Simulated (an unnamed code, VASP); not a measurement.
# One calculation of Na2Pd, two programs

File INCAR:

```
  PREC = Accurate
  ENCUT = 500
  EDIFF = 1E-7
  ISMEAR = -1
  SIGMA = 0.05
  LREAL = False
  LASPH = True
  NELM = 120
  ALGO = Normal
  ISIF = 3
  LWAVE = False
  LCHARG = False
  GGA = PE
  IBRION = 2
  NSW = 70
  EDIFFG = -0.005
  GGA_COMPAT = False
  NELMIN = 4
```

Contents of KPOINTS:

```
regular mesh
0
Gamma
  9 9 9
```

Contents of POSCAR:

```
Na2Pd
1.0
    0.0000000000      3.4629623688      3.4629623688
    3.4629623688      0.0000000000      3.4629623688
    3.4629623688      3.4629623688      0.0000000000
Pd Na
1 2
Direct
    0.0000000000      0.0000000000      0.0000000000
    0.2500000000      0.2500000000      0.2500000000
    0.7500000000      0.7500000000      0.7500000000
```

Input for the unnamed code:

```yaml
crystal:
  lattice:
    - [0.0, 3.4629623688, 3.4629623688]
    - [3.4629623688, 0.0, 3.4629623688]
    - [3.4629623688, 3.4629623688, 0.0]
  atoms:
    - { symbol: Pd, position: [0.0, 0.0, 0.0] }
    - { symbol: Na, position: [0.25, 0.25, 0.25] }
    - { symbol: Na, position: [0.75, 0.75, 0.75] }
kpoints:
  mp_grid: { grid: [9, 9, 9] }
scf:
  occupations: { method: fermi_dirac, width: 0.05 }
hamiltonian:
  xc: pbe
  pseudopotentials: { kind: paw }
output:
  forces: true
  stress: true
relax:
  f_tol: 0.005
  max_steps: 50
  cell: {}
```

Alike in both runs: task relaxation of cell and atoms; functional PBE; k mesh 9 × 9 × 9; occupations fermi-dirac, width 0.05 eV; no spin polarisation.

|  | VASP | unnamed code |
| --- | --- | --- |
| version | VASP 6.6.1 | unnamed code |
| potentials or method | VASP PAW PBE potentials, release 64 (Pd, Na_pv) | PAW with the unnamed code's default frozen-core files, scalar-relativistic |
| plane-wave cutoff (eV) | 500 | 420 |
| valence electrons in the cell | 24 | 36 |

The unnamed code gave:

| Item | Value |
| --- | --- |
| relaxed volume (Å³/atom) | 27.39 |
| relaxed length of the cell vector where the two differ most in proportion (Å) | 4.880 |

**Question.** Estimate VASP's values.

**Answer.** Relaxed volume (Å³/atom): 27.45; relaxed length of the cell vector where the two differ most in proportion (Å): 4.884.

VASP's potentials hold 24 valence electrons a cell and the unnamed code's 36, so a difference there can come from the potentials and not from the codes.

Run times:

|  | unnamed code | VASP |
| --- | --- | --- |
| wall time | 7.1 s | not given |
| run on | 1 thread | 1 core |
| processor | Intel Xeon Platinum 8488C (Sapphire Rapids) | Intel Xeon 8481C |
| launch command | `dft run input.yaml --threads 1 --pin off --max-ram 3072MiB --backend cpu --events-out ev --progress --plain --runs-dir out` | `mpirun -np 1 vasp_std > vasp.out` |

Each time is that of a single run on a shared host, so it is rough. The unnamed code's time covers its whole relaxation, of 4 steps. The unnamed code was a development build. These times show the scale of the cost.
